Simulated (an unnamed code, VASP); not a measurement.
## HoSb2 in VASP and in the unnamed code

The input INCAR:

```
PREC     = Accurate       # precision mode
ENCUT    = 600            # plane-wave cutoff, eV
EDIFF    = 1E-6           # SCF threshold, eV
ISMEAR   = 0              # smearing method
SIGMA    = 0.05           # smearing width, eV
LREAL    = False          # projectors in reciprocal space
LASPH    = True           # aspherical terms in the spheres
NELM     = 200            # most SCF steps
ALGO     = Normal         # electronic algorithm
ISIF     = 2              # what is computed and relaxed
LWAVE    = False          # write WAVECAR
LCHARG   = False          # write CHGCAR
GGA      = PE             # functional
NBANDS   = 22             # bands
GGA_COMPAT= False        
LMAXMIX  = 6              # l up to which the mixer works
```

Contents of KPOINTS:

```
Automatic mesh
0
Gamma
  4 4 2
```

File POSCAR:

```
HoSb2
1.0
    1.7146366104     -2.9601946630     -0.1305134328
    1.7146366104      2.9601946630     -0.1305134328
   -0.6121599241      0.0000000000      7.5210354898
Ho Sb
1 2
Direct
    0.0445757410     -0.0445757410      0.0000000000
   -0.1104857794      0.4340899615      0.3237343162
    0.5659100385      0.1104857794      0.6762656838
```

Input for the unnamed code:

```yaml
crystal:
  lattice:
    - [1.7146366104, -2.960194663, -0.1305134328]
    - [1.7146366104, 2.960194663, -0.1305134328]
    - [-0.6121599241, 0.0, 7.5210354898]
  atoms:
    - { symbol: Ho, position: [0.044575741, -0.044575741, 0.0] }
    - { symbol: Sb, position: [-0.1104857794, 0.4340899615, 0.3237343162] }
    - { symbol: Sb, position: [0.5659100385, 0.1104857794, 0.6762656838] }
basis:
  ecutwfc: 420
  ecutrho_ratio: 4
kpoints:
  mp_grid: { grid: [4, 4, 2] }
hamiltonian:
  xc: pbe
scf:
  occupations: { method: gaussian, width: 0.05 }
  n_extra_bands: 20
output:
  forces: true
  stress: true
  eigenvalues: true
  populations: true
  hubbard: { sites: [{ species: Ho, l: f }] }
  dos: { projected: true, de: 0.02 }
  write_density: true
  write_potential: true
  elf: true
  volumetric_format: npy
```

Alike in both runs: task single point; functional PBE; k mesh 4 × 4 × 2; occupations gaussian, width 0.05 eV; no spin polarisation.

|  | VASP | unnamed code |
| --- | --- | --- |
| version | VASP 6.6.1 | unnamed code |
| potentials or method | VASP PAW PBE potentials, release 64 (Ho, Sb), cutoff 600 eV | scalar-relativistic, plane waves, PAW |
| valence electrons in the cell | 31 | 51 |

The unnamed code gave:

| Property | Result |
| --- | --- |
| gap on the k mesh at the Fermi level (eV) | none |
| pressure (GPa) | 5.0 |
| traceless stress, the component that is largest in VASP (GPa) | 1.28 |
| rms of the force components (eV/Å) | 0.111 |

Q: What did VASP give for the same quantities?

A: gap on the k mesh at the Fermi level (eV): none; pressure (GPa): 5.0; traceless stress, the component that is largest in VASP (GPa): 1.40; rms of the force components (eV/Å): 0.113.

Atom by atom the forces differ by 0.004 eV/Å (rms over components). A gap of «none» marks a metal or a gap that the smearing closes. The functional is the same, so the differences come from potentials, cutoffs and numerics. VASP's potentials hold 31 valence electrons a cell and the unnamed code's 51, so a difference there can come from the potentials and not from the codes.

The k mesh is coarse, so the values compare programs but aren't converged. Neither program's run includes spin-orbit coupling.

How long it took:

|  | VASP | unnamed code |
| --- | --- | --- |
| wall time | not given | 2.5 s |
| run on | 1 core | 4 threads |
| processor | Intel Xeon 8259CL | Arm Neoverse V1 |
| launch command | `mpirun -np 1 vasp_std > vasp.out` | `dft run input.yaml --threads 4 --pin off --max-ram 6144MiB --backend cpu --events-out ev --progress --plain --runs-dir out` |

Each run was timed once on a host shared with other jobs, which can slow it. A run may also have computed things that aren't shown. The unnamed code was a development build.
